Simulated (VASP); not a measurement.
The system is Na3ScF6.

```xyz
10
Lattice="0.0000 4.2153 4.2153 4.2153 0.0000 4.2153 4.2153 4.2153 0.0000" Properties=species:S:1:pos:R:3 pbc="T T T"
Na    6.3230    6.3230    6.3230
Na    2.1077    2.1077    2.1077
Na    4.2153    4.2153    4.2153
Sc    0.0000    0.0000    0.0000
F     2.0150    4.2153    4.2153
F     4.2153    4.2153    2.0150
F     6.4157    4.2153    4.2153
F     4.2153    2.0150    4.2153
F     4.2153    6.4157    4.2153
F     4.2153    4.2153    6.4157
```

| Item | Value |
| --- | --- |
| Program | VASP 6.6.1 |
| Task | relaxation of volume and atoms at fixed shape |
| Functional | LDA |
| Potentials or basis | VASP PAW LDA potentials, release 64 (Na_pv, Sc_sv, F) |
| Cutoff | 600 eV |
| k mesh | 4 × 4 × 4 |
| Occupations | gaussian, width 0.01 eV |
| Spin | no spin polarisation |

At the start: pressure -5.3 GPa; volume 14.98 Å³/atom.

Where does the relaxation end?

Over 5 steps the energy falls by 26.1 meV/atom and the volume is 13.41 Å³/atom (-10.5 %); space group Fm-3m (No. 225, to 0.1 Å) before and after.

Step by step:
```tsv
step	energy change (eV)	largest force (eV/Å)	pressure (GPa)	volume (Å³)
1	0.0000	0.2819	-5.34	149.80
2	-0.1815	0.6418	-0.14	139.24
3	-0.1834	0.5473	-0.70	140.15
4	-0.2484	0.2435	-0.26	136.57
5	-0.2614	0.0099	0.18	134.08
```

Final structure:
```xyz
10
Lattice="0.0000 4.0623 4.0623 4.0623 0.0000 4.0623 4.0623 4.0623 0.0000" Properties=species:S:1:pos:R:3 pbc="T T T"
Na    6.0935    6.0935    6.0935
Na    2.0312    2.0312    2.0312
Na    4.0623    4.0623    4.0623
Sc    4.0623    0.0000    4.0623
F     1.9682    4.0623    4.0623
F     4.0623    4.0623    1.9682
F     6.1564    4.0623    4.0623
F     4.0623    1.9682    4.0623
F     4.0623    6.1564    4.0623
F     4.0623    4.0623    6.1564
```

The LDA cell relaxation behind this (10 atoms in its input) needed 6.3 min of wall time on one MPI rank of Intel Xeon 8481C. Launch command: `mpirun -np 1 vasp_std > vasp.out`. The host was shared with other jobs.
